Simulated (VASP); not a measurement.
Pt, 1 atom in the cell. It takes space group R-3m (No. 166, trigonal). Conventional cell: a = 4.869 Å, b = 4.869 Å, c = 2.005 Å, α = 90.00°, β = 90.00°, γ = 120.00°. Pt (site symmetry -3m) has 2 Pt at 2.00 Å within 2.7 Å. 

| Item | Value |
| --- | --- |
| Program | VASP 6.6.1 |
| Task | single point |
| Functional | LDA |
| Potentials or basis | VASP PAW LDA potentials, release 64 (Pt) |
| Cutoff | 520 eV |
| k mesh | 22 × 22 × 22 |
| Occupations | gaussian, width 0.15 eV |
| Spin | no spin polarisation |
| Dipole correction | no |
| Further INCAR settings | ALGO = Fast; EDIFF = 1e-06; NBANDS = 11 |

Potentials or basis: VASP PAW LDA potentials, release 64 (Pt).

The run is started by

```bash
$ cat potpaw_LDA.64/Pt/POTCAR > POTCAR
$ mpirun -np 1 vasp_std > vasp.out
```

Hardware: 1 thread of Intel(R) Xeon(R) Platinum 8375C CPU @ 2.90GHz (Ice Lake), on a shared host.

**Question.** Estimate the wall time of this run.

**Answer.** Run time: 2.8 min on 1 thread of Intel(R) Xeon(R) Platinum 8375C CPU @ 2.90GHz (Ice Lake), on a shared host, peak memory 0.27 GiB. Counts: scf iterations 12, k points 1024.
